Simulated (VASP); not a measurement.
A run of VASP 6.6.1:

The input INCAR:

```
ALGO = Normal
EDIFF = 1E-6
ENCUT = 600
GGA = PE
GGA_COMPAT = F
ISIF = 2
ISMEAR = 0
LASPH = T
LCHARG = F
LREAL = F
LWAVE = F
NBANDS = 33
NELM = 120
PREC = Accurate
SIGMA = 0.2
```

The input KPOINTS:

```
k-points
0
Gamma
  4 4 4
```

File POSCAR:

```
SrAl2O5
1.0
    0.0000000000      3.9639981402      3.9639981402
    3.9639981402      0.0000000000      3.9639981402
    3.9639981402      3.9639981402      0.0000000000
Sr Al O
1 2 5
Direct
    0.7500000000      0.7500000000      0.7500000000
    0.5000000000      0.5000000000      0.5000000000
    0.2500000000      0.2500000000      0.2500000000
    0.3756512927      0.3756512927      0.3756512927
    0.3756512927      0.3756512927      0.8730461219
    0.3756512927      0.8730461219      0.3756512927
    0.8730461219      0.3756512927      0.3756512927
    0.0000000000      0.0000000000      0.0000000000
```

Potentials or basis: VASP PAW PBE potentials, release 64 (Sr_sv, Al, O).

Command:

```console
$ cat potpaw_PBE.64/Sr_sv/POTCAR potpaw_PBE.64/Al/POTCAR potpaw_PBE.64/O/POTCAR > POTCAR
$ mpirun -np 1 vasp_std > vasp.out
```

Hardware: 1 thread of Intel Xeon 8481C (shared host).

Task: Estimate the wall time of this run.

Result: It took 75 s on 1 thread of Intel Xeon 8481C, on a shared host, peak memory 0.34 GiB. Counts: scf iterations 23, k points 8.
